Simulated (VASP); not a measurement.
A run of VASP 6.6.1 is set up as follows.

Contents of INCAR:

```
ALGO = Normal
EDIFF = 1E-6
ENCUT = 500
GGA = PS
GGA_COMPAT = False
ISIF = 2
ISMEAR = 0
LASPH = True
LCHARG = False
LREAL = False
LWAVE = False
NBANDS = 19
NELM = 120
PREC = Accurate
SIGMA = 0.1
```

Contents of KPOINTS:

```
k-points
0
Gamma
  12 12 8
```

The input POSCAR:

```
Ti
1.0
    2.9036957661      0.0000000000      0.0000000000
   -1.4518478830      2.5146742983      0.0000000000
    0.0000000000      0.0000000000      4.6786239888
Ti
2
Direct
    0.3333333333      0.6666666667      0.2500000000
    0.6666666667      0.3333333333      0.7500000000
```

Potentials or basis: VASP PAW PBE potentials, release 64 (Ti_sv).

Run with:

```sh
$ cat potpaw_PBE.64/Ti_sv/POTCAR > POTCAR
$ mpirun -np 1 vasp_std > vasp.out
```

**Question.** What does it give for the pressure?

**Answer.** -2.7 GPa.

**Question.** Estimate the band gap on the k mesh.

**Answer.** Zero (bands 12 and 13 overlap by 1.02 eV).

Stress tensor (GPa, compression positive):
```
-2.03  0.00  0.00
 0.00 -2.03  0.00
 0.00  0.00 -4.15
```

Caveat: the PAW data sets were made with another functional, which shifts forces and pressure a little.

Cost: the PBEsol single point behind this (2 atoms in its input) took 46 s of wall time on one MPI rank of Intel Xeon (Emerald Rapids). The host was shared with other jobs, which can slow a run.
